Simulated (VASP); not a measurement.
Runs of VASP 6.6.1 on MgO2. The structure is that of space group R-3m (No. 166), or close to it. The cells are those of the table. 

| cell | gap on the mesh (eV) | pressure (GPa) | largest force (eV/Å) |
| --- | --- | --- | --- |
| a = 3.847 Å, angles 51.9°, 3 atoms | (c) | -3.4 | 2.44 |
| a = 3.779 Å, angles 48.9°, 3 atoms | 4.03 | 13.4 | 1.39 |
| a = 3.878 Å, angles 48.9°, 3 atoms | 3.48 | 0.3 | 0.77 |
| a = 4.076 Å, angles 48.8°, 3 atoms | 2.55 | (b) | 0.17 |
| a = 3.933 Å, angles 46.9°, 3 atoms | (a) | 0.9 | 0.38 |
| a = 4.054 Å, angles 47.9°, 3 atoms | 2.50 | -12.6 | 0.37 |
| a = 4.032 Å, angles 46.9°, 3 atoms | 2.43 | -8.8 | 0.63 |

Alike in all rows: task single point; level r2SCAN; potentials or basis VASP PAW PBE potentials, release 64 (Mg_sv, O); no spin polarisation; k mesh 12 × 12 × 12; cutoff (eV) 920; smearing gaussian 0.05 eV.

Task: Estimate the missing entries.

Result: (a) 2.85; (b) -15.5; (c) 3.40.

Caveats: the PAW data sets were made with another functional, which shifts forces and pressure a little; the stress differs along the axes, from -16 to 21 GPa (at least some runs); the stress differs along the axes, from 5 to 29 GPa (at least some runs); the stress differs along the axes, from -4 to 9 GPa (at least some runs); the cell stands under tension (at least some runs); the stress differs along the axes, from -4 to 3 GPa (at least some runs); the stress differs along the axes, from -16 to -11 GPa (at least some runs).

A k mesh can miss the band edges.

Run times: 7 timed runs behind this (r2SCAN single point; inputs of 3 atoms) took 8.5 to 16 min of wall time each (median 12 min), on one MPI rank of various AMD EPYC and Intel Xeon processors. Launch command: `mpirun -np 1 vasp_std > vasp.out`. The hosts were shared with other jobs, which can slow a run.
